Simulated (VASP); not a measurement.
# TmO (F-43m) in VASP: a series of runs

Runs on TmO. Level: LDA+U. Tasks: single point.

Everything below comes from runs of VASP 6.6.1. Logs are shortened: lines on timing, memory, paths and dates and some standing lists are left out, and cuts for length are marked.

**1. The cell of the first run**

The structure is cubic, space group F-43m (No. 216). The conventional cell has a = 5.310 Å, b = 5.310 Å, c = 5.310 Å, α = 90.00°, β = 90.00°, γ = 90.00°. Within 3.0 Å of Tm (site symmetry -43m) lie 4 O at 2.30 Å. O (site symmetry -43m) has 4 Tm at 2.30 Å within 3.0 Å.

**2. Single point, LDA+U, collinear spin, ferromagnetic start**

The input, INCAR:

```
PREC = Accurate
ENCUT = 600
EDIFF = 1E-6
ISMEAR = 0
SIGMA = 0.05
LREAL = False
LASPH = True
NELM = 200
ALGO = Normal
ISIF = 2
LWAVE = False
LCHARG = False
ISPIN = 2
MAGMOM = 0.93 -0.03
LORBIT = 11
NUPDOWN = 0.75
LMAXMIX = 6
LDAU = True
LDAUTYPE = 2
LDAUL = 3 -1
LDAUU = 4 0
LDAUJ = 0 0
LDAUPRINT = 1
GGA = CA
NBANDS = 26
GGA_COMPAT = False
```

The input, KPOINTS:

```
regular mesh
0
Gamma
  6 6 6
```

The input, POSCAR:

```
TmO
1.0
    0.0000000000      2.6550348100      2.6550348100
    2.6550348100      0.0000000000      2.6550348100
    2.6550348100      2.6550348100      0.0000000000
Tm O
1 1
Direct
    0.0000000000      0.0000000000      0.0000000000
    0.2500000000      0.2500000000      0.2500000000
```

Potentials or basis: VASP PAW PBE potentials, release 64 (Tm, O).

On the command line:

```
cat potpaw_PBE.64/Tm/POTCAR potpaw_PBE.64/O/POTCAR > POTCAR
mpirun -np 1 vasp_std > vasp.out
```

OUTCAR:

```text
PREC = Accurate
   ENCUT = 600
   EDIFF = 1E-6
   ISMEAR = 0
   LREAL = False
   LASPH = True
   NELM = 200
   ISIF = 2
   ISPIN = 2
   LORBIT = 11
   NUPDOWN = 0.75
   GGA = CA

 ion  position               nearest neighbor table
   1  0.000  0.000  0.000-   2 2.30   2 2.30   2 2.30   2 2.30
   2  0.250  0.250  0.250-   1 2.30   1 2.30   1 2.30   1 2.30

  LATTYP: Found a face centered cubic cell.
 ALAT       =     5.3100696200

  Lattice vectors:

 A1 = (   0.0000000000,   2.6550348100,   2.6550348100)
 A2 = (   2.6550348100,   0.0000000000,   2.6550348100)
 A3 = (   2.6550348100,   2.6550348100,   0.0000000000)

Analysis of symmetry for initial positions (statically):
=====================================================================
 Subroutine PRICEL returns:
 Original cell was already a primitive cell.

 Routine SETGRP: Setting up the symmetry group for a
 face centered cubic supercell.

 Subroutine GETGRP returns: Found 24 space group operations
 (whereof 24 operations were pure point group operations)
 out of a pool of 48 trial point group operations.

The static configuration has the point symmetry T_d .

Analysis of symmetry for dynamics (positions and initial velocities):
=====================================================================
 Subroutine PRICEL returns:
 Original cell was already a primitive cell.

 Routine SETGRP: Setting up the symmetry group for a
 face centered cubic supercell.

 Subroutine GETGRP returns: Found 24 space group operations
 (whereof 24 operations were pure point group operations)
 out of a pool of 48 trial point group operations.

The dynamic configuration has the point symmetry T_d .

Analysis of structural, dynamic, and magnetic symmetry:
=====================================================================
 Subroutine PRICEL returns:
 Original cell was already a primitive cell.

 Routine SETGRP: Setting up the symmetry group for a
 face centered cubic supercell.

 Subroutine GETGRP returns: Found 24 space group operations
 (whereof 24 operations were pure point group operations)
 out of a pool of 48 trial point group operations.

The overall configuration has the point symmetry T_d .

 Subroutine INISYM returns: Found 24 space group operations
 (whereof 24 operations are pure point group operations),
 and found     1 'primitive' translations

----------------------------------------------------------------------------------------

                                     Primitive cell

  volume of cell :      37.4318

  direct lattice vectors                    reciprocal lattice vectors
     0.000000000  2.655034810  2.655034810    -0.188321448  0.188321448  0.188321448
     2.655034810  0.000000000  2.655034810     0.188321448 -0.188321448  0.188321448
     2.655034810  2.655034810  0.000000000     0.188321448  0.188321448 -0.188321448

  length of vectors
     3.754786237  3.754786237  3.754786237     0.326182316  0.326182316  0.326182316

  position of ions in fractional coordinates (direct lattice)
     0.000000000  0.000000000  0.000000000
     0.250000000  0.250000000  0.250000000

  ion indices of the primitive-cell ions
   primitive index   ion index
                 1           1
                 2           2

----------------------------------------------------------------------------------------

 KPOINTS: regular mesh

Automatic generation of k-mesh.
 Grid dimensions read from file:
 generate k-points for:    6    6    6

 Generating k-lattice:

  Cartesian coordinates                     Fractional coordinates (reciprocal lattice)
    -0.031386908  0.031386908  0.031386908     0.166666667  0.000000000  0.000000000
     0.031386908 -0.031386908  0.031386908     0.000000000  0.166666667  0.000000000
     0.031386908  0.031386908 -0.031386908     0.000000000  0.000000000  0.166666667

  Length of vectors
     0.054363719  0.054363719  0.054363719

  Shift w.r.t. Gamma in fractional coordinates (k-lattice)
[... 58 lines left out ...]
   ISMEAR =     0;   SIGMA  =   0.05  broadening in eV -4-tet -1-fermi 0-gaus
   EFERMI_NEDOS =   21; number of points for ismear=-14 and -15
   IALGO  =     38    algorithm
   IMIX   =      4    mixing-type and parameters
     AMIX     =   0.40;   BMIX     =  1.00
     AMIX_MAG =   1.60;   BMIX_MAG =  1.00
  volume/ion in A,a.u.               =      18.72       126.30
  Fermi-wavevector in a.u.,A,eV,Ry     =   1.503583  2.841359 30.759514  2.260761
  Thomas-Fermi vector in A             =   2.614674
   LORBIT       =     11    0 simple, 1 ext, 2 COOP (PROOUT), +10 PAW based schemes
 LDA+U is selected, type is set to LDAUTYPE =  2
   angular momentum for each species LDAUL =     3   -1
   U (eV)           for each species LDAUU =   4.0  0.0
   J (eV)           for each species LDAUJ =   0.0  0.0
   GGA     = CA    functional components
   LHFCALC =     F    Hartree Fock is set to
   AEXX    =    0.0000 exact exchange contribution
   IVDW    =     0    specifies the selected vdW correction
   LEPSILON=     F    determine dielectric tensor
   LRPA    =     F    only Hartree local field effects (RPA)
 spin polarized calculation
 Gauss-broadening in eV      SIGMA  =   0.05
  energy-cutoff  :      600.00
  volume of cell :       37.43
 maximum number of plane-waves:      1272
 NGX is ok and might be reduce to    30

atom =   1  type =  1  l = 3

 onsite density matrix

spin component  1

  0.9914 -0.0000 -0.0020  0.0000  0.0000 -0.0000  0.0000
 -0.0000  0.8078 -0.0000  0.0000  0.0000  0.0000  0.0000
 -0.0020 -0.0000  0.9924 -0.0000  0.0000  0.0000  0.0000
  0.0000  0.0000 -0.0000  0.9899  0.0000  0.0000 -0.0000
  0.0000  0.0000  0.0000  0.0000  0.9924  0.0000  0.0020
 -0.0000  0.0000  0.0000  0.0000  0.0000  0.9940  0.0000
  0.0000  0.0000  0.0000 -0.0000  0.0020  0.0000  0.9914

spin component  2

  0.8690 -0.0000  0.1516 -0.0000  0.0000  0.0000 -0.0000
 -0.0000  0.9585 -0.0000  0.0000 -0.0000 -0.0000  0.0000
  0.1516 -0.0000  0.7907  0.0000  0.0000 -0.0000 -0.0000
 -0.0000  0.0000  0.0000  0.9864  0.0000 -0.0000  0.0000
  0.0000 -0.0000  0.0000  0.0000  0.7907 -0.0000 -0.1516
  0.0000 -0.0000 -0.0000 -0.0000 -0.0000  0.6733 -0.0000
 -0.0000  0.0000 -0.0000  0.0000 -0.1516 -0.0000  0.8690

 occupancies and eigenvectors

  o =  0.6733  v =  0.0000  0.0000  0.0000  0.0000  0.0000  0.0000  0.0000 -0.0024  0.0000  0.0031 -0.0000  0.1298  0.9864  0.1005      0.0000  0.0000  0.0000  0.0000  0.0000  0.0000  0.0000  0.0000  0.0000  0.0000  0.0000  0.0000  0.0000  0.0000
  o =  0.6733  v =  0.0000  0.0000  0.0000  0.0000  0.0000  0.0000  0.0000 -0.6124 -0.0000  0.7906 -0.0000  0.0027 -0.0045  0.0021      0.0000  0.0000  0.0000  0.0000  0.0000  0.0000  0.0000  0.0000  0.0000  0.0000  0.0000  0.0000  0.0000  0.0000
  o =  0.6733  v =  0.0000  0.0000  0.0000  0.0000  0.0000  0.0000  0.0000 -0.0025 -0.0000  0.0033 -0.0000 -0.7798  0.1642 -0.6041      0.0000  0.0000  0.0000  0.0000  0.0000  0.0000  0.0000  0.0000  0.0000  0.0000  0.0000  0.0000  0.0000  0.0000
  o =  0.8078  v =  0.0000 -1.0000  0.0000  0.0000  0.0000  0.0000  0.0000  0.0000  0.0000  0.0000  0.0000  0.0000  0.0000  0.0000      0.0000  0.0000  0.0000  0.0000  0.0000  0.0000  0.0000  0.0000  0.0000  0.0000  0.0000  0.0000  0.0000  0.0000
  o =  0.9585  v =  0.0000  0.0000  0.0000  0.0000  0.0000  0.0000  0.0000 -0.0000  1.0000 -0.0000 -0.0000  0.0000  0.0000 -0.0000      0.0000  0.0000  0.0000  0.0000  0.0000  0.0000  0.0000  0.0000  0.0000  0.0000  0.0000  0.0000  0.0000  0.0000
  o =  0.9864  v =  0.0000  0.0000  0.0000  0.0000  0.0000  0.0000  0.0000  0.0002 -0.0000  0.0001 -0.9999 -0.0073 -0.0000  0.0095      0.0000  0.0000  0.0000  0.0000  0.0000  0.0000  0.0000  0.0000  0.0000  0.0000  0.0000  0.0000  0.0000  0.0000
  o =  0.9864  v =  0.0000  0.0000  0.0000  0.0000  0.0000  0.0000  0.0000  0.7906  0.0000  0.6124  0.0003 -0.0039  0.0000  0.0050      0.0000  0.0000  0.0000  0.0000  0.0000  0.0000  0.0000  0.0000  0.0000  0.0000  0.0000  0.0000  0.0000  0.0000
  o =  0.9864  v =  0.0000  0.0000  0.0000  0.0000  0.0000  0.0000  0.0000 -0.0050  0.0000 -0.0039  0.0120 -0.6123  0.0000  0.7905      0.0000  0.0000  0.0000  0.0000  0.0000  0.0000  0.0000  0.0000  0.0000  0.0000  0.0000  0.0000  0.0000  0.0000
  o =  0.9899  v = -0.0014  0.0000 -0.0011 -0.9994  0.0218  0.0000 -0.0281  0.0000  0.0000  0.0000  0.0000  0.0000  0.0000  0.0000      0.0000  0.0000  0.0000  0.0000  0.0000  0.0000  0.0000  0.0000  0.0000  0.0000  0.0000  0.0000  0.0000  0.0000
  o =  0.9899  v =  0.7906  0.0000  0.6124 -0.0017  0.0030  0.0000 -0.0039  0.0000  0.0000  0.0000  0.0000  0.0000  0.0000  0.0000      0.0000  0.0000  0.0000  0.0000  0.0000  0.0000  0.0000  0.0000  0.0000  0.0000  0.0000  0.0000  0.0000  0.0000
  o =  0.9899  v = -0.0039 -0.0000 -0.0030  0.0356  0.6120  0.0000 -0.7901  0.0000  0.0000  0.0000  0.0000  0.0000  0.0000  0.0000      0.0000  0.0000  0.0000  0.0000  0.0000  0.0000  0.0000  0.0000  0.0000  0.0000  0.0000  0.0000  0.0000  0.0000
  o =  0.9940  v =  0.6123 -0.0000 -0.7905  0.0000  0.0064  0.0035  0.0049  0.0000  0.0000  0.0000  0.0000  0.0000  0.0000  0.0000      0.0000  0.0000  0.0000  0.0000  0.0000  0.0000  0.0000  0.0000  0.0000  0.0000  0.0000  0.0000  0.0000  0.0000
  o =  0.9940  v = -0.0051  0.0000  0.0066 -0.0000  0.7872  0.0919  0.6098  0.0000  0.0000  0.0000  0.0000  0.0000  0.0000  0.0000      0.0000  0.0000  0.0000  0.0000  0.0000  0.0000  0.0000  0.0000  0.0000  0.0000  0.0000  0.0000  0.0000  0.0000
  o =  0.9940  v = -0.0017  0.0000  0.0022  0.0000 -0.0727  0.9958 -0.0563  0.0000  0.0000  0.0000  0.0000  0.0000  0.0000  0.0000      0.0000  0.0000  0.0000  0.0000  0.0000  0.0000  0.0000  0.0000  0.0000  0.0000  0.0000  0.0000  0.0000  0.0000

 number of electron      29.0000013 magnetization       0.7500022

 Free energy of the ion-electron system (eV)
  ---------------------------------------------------
  ext. energy  EPLUGINS =         0.00000000
  ---------------------------------------------------
  free energy    TOTEN  =       -13.97701434 eV

  energy without entropy =      -13.95201297  energy(sigma->0) =      -13.96451366

 E-fermi :   2.9116     XC(G=0): -10.6267

 val. band max:        2.9041858558   @ k =   0.1667   0.0000   0.0000
 cond. band min:       1.7550521632   @ k =  -0.3333   0.5000   0.1667
 fundamental gap:     -1.1491336926
 Fermi energy:         1.7276751859

 spin component 1

 k-point     1 :       0.0000    0.0000    0.0000
  band No.  band energies     occupation
      1     -46.5677      1.00000
      2     -20.0493      1.00000
      3     -20.0493      1.00000
      4     -20.0493      1.00000
      5     -16.0543      1.00000
      6      -2.3717      1.00000
[... 453 lines left out ...]
     25      18.6214      0.00000
     26      19.2670      0.00000
 Fermi energy:         2.9116073992

 spin component 2

 k-point     1 :       0.0000    0.0000    0.0000
  band No.  band energies     occupation
      1     -46.2510      1.00000
      2     -19.8297      1.00000
      3     -19.8297      1.00000
      4     -19.8297      1.00000
      5     -16.0644      1.00000
      6      -2.3646      1.00000
[... 453 lines left out ...]
     25      18.6558      0.00000
     26      19.4040      0.00000

------------------------ aborting loop because EDIFF is reached ----------------------------------------

  FORCE on cell =-STRESS in cart. coord.  units (eV):
  Direction    XX          YY          ZZ          XY          YZ          ZX
  --------------------------------------------------------------------------------------
  -------------------------------------------------------------------------------------
  Total       -2.2724564     -2.2724564     -2.2724564      0.0000000     -0.0000000      0.0000000
  in kB      -97.2669936    -97.2669936    -97.2669936      0.0000000     -0.0000000      0.0000000
  external PRESSURE =     -97.2669936 kB  Pullay stress =       0.0000000 kB

 VOLUME and BASIS-vectors are now :
 -----------------------------------------------------------------------------
  energy-cutoff  :      600.00
  volume of cell :       37.43
      direct lattice vectors                 reciprocal lattice vectors
     0.000000000  2.655034810  2.655034810    -0.188321448  0.188321448  0.188321448
     2.655034810  0.000000000  2.655034810     0.188321448 -0.188321448  0.188321448
     2.655034810  2.655034810  0.000000000     0.188321448  0.188321448 -0.188321448

 POSITION                                       TOTAL-FORCE (eV/Angst)
 -----------------------------------------------------------------------------------
      0.00000      0.00000      0.00000        -0.000000     -0.000000     -0.000000
      1.32752      1.32752      1.32752         0.000000      0.000000      0.000000
 -----------------------------------------------------------------------------------
    total drift:                                0.000000      0.000000      0.000000

  FREE ENERGIE OF THE ION-ELECTRON SYSTEM (eV)
  ---------------------------------------------------
  free  energy   TOTEN  =       -13.9770143431 eV

  energy  without entropy=      -13.9520129677  energy(sigma->0) =      -13.96451366

 total charge

# of ion       s       p       d       f       tot
--------------------------------------------------
    1        2.119   5.979   0.383  12.686  21.167
    2        1.545   3.407   0.000   0.000   4.951
--------------------------------------------------
tot          3.664   9.386   0.383  12.686  26.118

 magnetization (x)

# of ion       s       p       d       f       tot
--------------------------------------------------
    1       -0.005  -0.012  -0.006   0.821   0.797
    2       -0.004   0.004   0.000   0.000  -0.000
--------------------------------------------------
tot         -0.009  -0.009  -0.006   0.821   0.797
```

Wall time 66 s (1 thread of Intel Xeon 8481C, shared host); peak memory 0.19 GiB.

What came out:

| Quantity | Value |
| --- | --- |
| Free energy | -13.9770 eV |
| Pressure | -9.7 GPa |
| Net moment | 0.75 μB per cell |
| Site moments | Tm +0.80; O -0.00 μB |
| Valence electrons inside the program's atomic spheres | Tm 21.17; O 4.95 |

Eigenvalues of the final occupation matrices:
```tsv
site	spin	trace	eigenvalues
site 1 f	1	6.76	0.81 0.99 0.99 0.99 0.99 0.99 0.99
site 1 f	2	5.94	0.67 0.67 0.67 0.96 0.99 0.99 0.99
```

Caveat: the magnetic or orbital state may not be the lowest; the cell stands under tension; the PAW data sets were made with another functional, which shifts forces and pressure a little; spin-orbit coupling is left out, which moves the levels of the heavy elements; the total moment is fixed, so each spin has its own Fermi level and the state may be an excited one. The state reached can hang on the start; a lower one may exist.

**3. Single point, LDA+U, collinear spin, ferromagnetic start**

The input, INCAR:

```
PREC = Accurate
ENCUT = 600
EDIFF = 1E-6
ISMEAR = 0
SIGMA = 0.05
LREAL = F
LASPH = T
NELM = 200
ALGO = Normal
ISIF = 2
LWAVE = F
LCHARG = F
ISPIN = 2
MAGMOM = 1 0
LORBIT = 11
LMAXMIX = 6
LDAU = T
LDAUTYPE = 2
LDAUL = 3 -1
LDAUU = 4 0
LDAUJ = 0 0
LDAUPRINT = 1
GGA = CA
NBANDS = 26
GGA_COMPAT = F
```

The input, KPOINTS:

```
Automatic mesh
0
Gamma
  6 6 6
```

POSCAR is that of step 2.

Potentials or basis: VASP PAW PBE potentials, release 64 (Tm, O).

On the command line:

```
cat potpaw_PBE.64/Tm/POTCAR potpaw_PBE.64/O/POTCAR > POTCAR
mpirun -np 1 vasp_std > vasp.out
```

It took 82 s on 1 thread of Intel Xeon 8481C, shared host; peak memory 0.19 GiB.

It converged, with:

* Free energy: -15.1125 eV
* Pressure: -7.2 GPa
* Net moment: 1.08 μB per cell
* Site moments: Tm +1.09; O -0.01 μB
* Valence electrons inside the program's atomic spheres: Tm 21.20; O 4.95

Levels at points of the mesh, in eV from the Fermi level:
Spin up:
```
           k point  band 13  band 14  band 15  band 16  band 17  band 18
(0.00, 0.00, 0.00)    -0.98    -0.98    -0.98    -0.90     4.96     4.96
(0.50, 0.00, 0.00)    -1.10    -0.94    -0.94     2.00     3.97     4.54
(0.50, 0.50, 0.00)    -1.01    -0.96    -0.96     0.90     2.63     6.81
```
Spin down:
```csv
k point,band 10,band 11,band 12,band 13,band 14,band 15,band 16,band 17,band 18,band 19
"(0.00, 0.00, 0.00)",-0.49,-0.49,-0.49,-0.10,-0.10,-0.10,3.60,4.99,4.99,6.75
"(0.50, 0.00, 0.00)",-0.56,-0.49,-0.25,-0.05,-0.05,1.71,3.72,4.08,4.57,4.57
"(0.50, 0.50, 0.00)",-0.46,-0.46,-0.14,-0.08,-0.08,1.00,2.33,3.75,6.86,7.14
```

Eigenvalues of the final occupation matrices:
```csv
site,spin,trace,eigenvalues
site 1 f,1,6.92,0.98 0.99 0.99 0.99 0.99 0.99 0.99
site 1 f,2,5.82,0.01 0.95 0.95 0.95 0.99 0.99 0.99
```

Caveat: the magnetic or orbital state may not be the lowest; the cell stands under tension; the PAW data sets were made with another functional, which shifts forces and pressure a little; spin-orbit coupling is left out, which moves the levels of the heavy elements. The state reached can hang on the start; a lower one may exist.
